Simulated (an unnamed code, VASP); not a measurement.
# One calculation of ScInTeSe, two programs

The input INCAR:

```
SYSTEM = ScInTeSe
PREC = Accurate ; ENCUT = 500
EDIFF = 1E-7 ; ISMEAR = 0
SIGMA = 0.15 ; LREAL = .False.
LASPH = .True. ; NELM = 120
ALGO = Normal ; ISIF = 3
LWAVE = .False. ; LCHARG = .False.
GGA = PE ; IBRION = 2
NSW = 36 ; EDIFFG = -0.08
GGA_COMPAT = .False. ; NELMIN = 4
```

The input KPOINTS:

```
regular mesh
0
Gamma
  3 3 3
  0 0 0
```

POSCAR

```
ScInTeSe
1.0
    0.0000000000      3.5920980400      4.9087952800
    3.2653658200      0.0000000000      4.9087952800
    3.2653658200      3.5920980400      0.0000000000
Sc In Te Se
1 1 1 1
Direct
    0.5000000000      0.5000000000      0.5000000000
    0.7500000000      0.7500000000      0.7500000000
    0.2500000000      0.2500000000      0.2500000000
    0.0000000000      0.0000000000      0.0000000000
```

Input for the unnamed code:

```yaml
crystal:
  lattice:
    - [0.0, 3.59209804, 4.90879528]
    - [3.26536582, 0.0, 4.90879528]
    - [3.26536582, 3.59209804, 0.0]
  atoms:
    - { symbol: Sc, position: [0.5, 0.5, 0.5] }
    - { symbol: In, position: [0.75, 0.75, 0.75] }
    - { symbol: Te, position: [0.25, 0.25, 0.25] }
    - { symbol: Se, position: [0.0, 0.0, 0.0] }
basis:
  ecutwfc: 420
kpoints:
  mp_grid: { grid: [3, 3, 3] }
hamiltonian:
  xc: pbe
scf:
  occupations: { method: gaussian, width: 0.15 }
  lower_state_search: "off"
output:
  forces: true
  stress: true
  eigenvalues: true
relax:
  adjacent_minimum: "off"
  f_tol: 0.08
  max_steps: 16
  cell: { stress_tol: 0.8 }
```

Alike in both runs: task relaxation of cell and atoms; functional PBE; k mesh 3 × 3 × 3; occupations gaussian, width 0.15 eV; no spin polarisation.

|  | VASP | unnamed code |
| --- | --- | --- |
| version | VASP 6.6.1 | unnamed code |
| potentials or method | VASP PAW PBE potentials, release 64 (Sc_sv, In_d, Te, Se) | scalar-relativistic, plane waves, PAW |
| plane-wave cutoff (eV) | 500 | 420 |
| valence electrons in the cell | 36 | 56 |

The unnamed code gave:

| Item | Value |
| --- | --- |
| gap on the k mesh at the Fermi level, each at its own relaxed structure (eV) | none |
| relaxed volume (Å³/atom) | 24.47 |
| relaxed length of the cell vector where the two differ most in proportion (Å) | 6.145 |

Question: Which values does VASP return?

Answer: gap on the k mesh at the Fermi level, each at its own relaxed structure (eV): none; relaxed volume (Å³/atom): 24.46; relaxed length of the cell vector where the two differ most in proportion (Å): 6.178.

A gap of «none» marks a metal or a gap that the smearing closes. VASP's potentials hold 36 valence electrons a cell and the unnamed code's 56, so a difference there can come from the potentials and not from the codes.

The k mesh is coarse, so the values compare programs but aren't converged. Spin-orbit coupling is off throughout. Noted on VASP's run: the volume moved by over 15 %.

Cost of the runs:

|  | unnamed code | VASP |
| --- | --- | --- |
| wall time | 31 s | not given |
| run on | 1 thread | 1 core |
| processor | Intel Xeon at 2.7 GHz | Intel Xeon 8481C |
| launch command | `dft run input.yaml --threads 1 --pin off --max-ram 2560MiB --backend cpu --events-out ev --progress --plain --runs-dir out` | `mpirun -np 1 vasp_std > vasp.out` |

Each time is that of a single run on a shared host, so it is rough. The unnamed code's time covers its whole relaxation, of 7 steps. The unnamed code was a development build. These times show the scale of the cost.
